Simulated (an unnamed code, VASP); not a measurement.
# I: VASP beside the unnamed code

INCAR

```
SYSTEM = I
PREC = Accurate ; ENCUT = 600
EDIFF = 1E-7 ; ISMEAR = -1
SIGMA = 0.05 ; LREAL = .False.
LASPH = .True. ; NELM = 80
ALGO = Normal ; ISIF = 3
LWAVE = .False. ; LCHARG = .False.
GGA = B5 ; ALDAX = 1.0
AGGAX = 1.0 ; AGGAC = 1.0
ALDAC = 0.0 ; IBRION = 2
NSW = 80 ; EDIFFG = -0.005
```

The input KPOINTS:

```
regular mesh
0
Gamma
  7 7 11
  0 0 0
```

Contents of POSCAR:

```
I
1.0
    2.5383465792     -3.7066249365      0.0000000000
    2.5383465792      3.7066249365      0.0000000000
   -1.6208748370      0.0000000000      2.3810977968
I
1
Direct
    0.5000000000      0.5000000000      0.5000000000
```

The input input.yaml:

```yaml
crystal:
  lattice:
    - [2.5383465792, -3.7066249365, 0.0]
    - [2.5383465792, 3.7066249365, 0.0]
    - [-1.620874837, 0.0, 2.3810977968]
  atoms:
    - { symbol: I, position: [0.5, 0.5, 0.5] }
kpoints:
  mp_grid: { grid: [7, 7, 11] }
scf:
  occupations: { method: fermi_dirac, width: 0.05 }
hamiltonian:
  xc: blyp
  pseudopotentials: { kind: all_electron, lapw: { basis_error: 0.001 } }
output:
  forces: true
  stress: true
relax:
  f_tol: 0.005
  max_steps: 60
  cell: {}
```

Alike in both runs: task relaxation of cell and atoms; functional BLYP; k mesh 7 × 7 × 11; occupations fermi-dirac, width 0.05 eV; no spin polarisation.

|  | VASP | unnamed code |
| --- | --- | --- |
| version | VASP 6.6.1 | unnamed code |
| potentials or method | VASP PAW PBE potentials, release 64 (I), cutoff 600 eV | all-electron LAPW, scalar-relativistic |

The unnamed code gave:

| Property | Result |
| --- | --- |
| gap on the k mesh at the Fermi level, each at its own relaxed structure (eV) | none |
| relaxed volume (Å³/atom) | 127.55 |
| relaxed length of the cell vector where the two differ most in proportion (Å) | 7.601 |

**Question.** What did VASP give for the same quantities?

**Answer.** gap on the k mesh at the Fermi level, each at its own relaxed structure (eV): none; relaxed volume (Å³/atom): 124.03; relaxed length of the cell vector where the two differ most in proportion (Å): 7.159.

VASP's potentials were made for PBE, not for BLYP. A gap of «none» marks a metal or a gap that the smearing closes. One of these differences is far larger than is usual between the two programs; its cause wasn't traced. The unnamed code ran all-electron here, and VASP with PAW potentials.

Spin-orbit coupling is off throughout. Noted on VASP's run: the volume moved by over 15 %. Noted on the unnamed code's run: the volume moved by over 15 %.

Time and hardware:

|  | VASP | unnamed code |
| --- | --- | --- |
| wall time | not given | 7.1 min |
| run on | 1 core | 1 thread |
| processor | Intel Xeon Platinum 8559C (Emerald Rapids) | Arm Neoverse V2 |
| launch command | `mpirun -np 1 vasp_std > vasp.out` | `dft run input.yaml --threads 1 --pin off --max-ram 3072MiB --backend cpu --events-out ev --progress --plain --runs-dir out` |

Each run was timed once on a host shared with other jobs, which can slow it. The unnamed code's time covers its whole relaxation, of 19 steps. The unnamed code was a development build.
